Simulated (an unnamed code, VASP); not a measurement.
## TiSe in VASP and in the unnamed code

```
Ti Se
1.0
     3.20359    0.00000    0.00000
     0.00000    3.20359    0.00000
     0.00000    0.00000    3.20359
Ti Se
1 1
Direct
  0.00000 0.00000 0.00000
  0.50000 0.50000 0.50000
```

Alike in both runs: task relaxation of cell and atoms; functional B3LYP; k mesh 4 × 4 × 4; occupations fermi-dirac, width 0.05 eV; no spin polarisation.

|  | VASP | unnamed code |
| --- | --- | --- |
| version | VASP 6.6.1 | unnamed code |
| potentials or method | VASP PAW PBE potentials, release 64 (Ti_sv, Se) | unnamed-code PAW |
| plane-wave cutoff (eV) | 500 | 420 |
| valence electrons in the cell | 18 | 28 |

|  | VASP | unnamed code | unnamed code less VASP |
| --- | --- | --- | --- |
| gap on the k mesh at the Fermi level, each at its own relaxed structure (eV) | none | none | - |
| relaxed volume (Å³/atom) | 17.05 | 17.07 | +0.013 |
| relaxed length of the cell vector where the two differ most in proportion (Å) | 3.243 | 3.244 | +0.0008 |

VASP's potentials were made for PBE, not for B3LYP. A gap of «none» marks a metal or a gap that the smearing closes. VASP's potentials hold 18 valence electrons a cell and the unnamed code's 28, so a difference there can come from the potentials and not from the codes.

The k mesh is coarse, so the values compare programs but aren't converged. Noted on the unnamed code's run: the plane-wave basis is chosen anew once the cell has moved, so the energies of steps on either side of that aren't comparable.

How long it took:

|  | VASP | unnamed code |
| --- | --- | --- |
| wall time | not given | 34 s |
| run on | 1 core | 2 threads |
| processor | virtual AMD Turin | AMD EPYC 7R13 (Zen 3) |
| GPUs | none | 1 NVIDIA H100 GPU |
| launch command | `mpirun -np 1 vasp_std > vasp.out` | not recorded |

Each time is that of a single run on a shared host, so it is rough. The unnamed code's time covers its whole relaxation, of 5 steps. The unnamed code was a development build.
